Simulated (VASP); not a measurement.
Here is a VASP 6.6.1 calculation.

The input INCAR:

```
ALGO     = Normal         # electronic algorithm
EDIFF    = 1E-6           # SCF threshold, eV
ENCUT    = 520            # plane-wave cutoff, eV
GGA      = PE             # functional
ISIF     = 2              # what is computed and relaxed
ISMEAR   = -1             # smearing method
LASPH    = True           # aspherical terms in the spheres
LCHARG   = True           # write CHGCAR
LELF     = True           # ELF
LREAL    = False          # projectors in reciprocal space
LVHAR    = True         
LWAVE    = False          # write WAVECAR
NBANDS   = 14             # bands
NELM     = 80             # most SCF steps
PREC     = Accurate       # precision mode
SIGMA    = 0.05           # smearing width, eV
```

File KPOINTS:

```
k-points
0
Gamma
  13 13 7
```

POSCAR

```
Na
1.0
    3.8408825192      0.0000000000      0.0000000000
   -1.9204412596      3.3263018346      0.0000000000
    0.0000000000      0.0000000000      6.2746973092
Na
2
Direct
    0.3333333333      0.6666666667      0.2500000000
    0.6666666667      0.3333333333      0.7500000000
```

Potentials or basis: VASP PAW PBE potentials, release 64 (Na_pv).

Command:

```bash
$ cat potpaw_PBE.64/Na_pv/POTCAR > POTCAR
$ mpirun -np 1 vasp_std > vasp.out
```

**Question.** What does it give for the pressure?

**Answer.** -0.5 GPa.

**Question.** Estimate the band gap on the k mesh.

**Answer.** Zero (bands 7 and 8 overlap by 3.23 eV).

Stress tensor (GPa, compression positive):
```
-0.55  0.00  0.00
 0.00 -0.55  0.00
 0.00  0.00 -0.45
```

Time and hardware: the PBE single point behind this (2 atoms in its input) took 61 s on one MPI rank of virtual AMD Turin. The host was shared with other jobs.
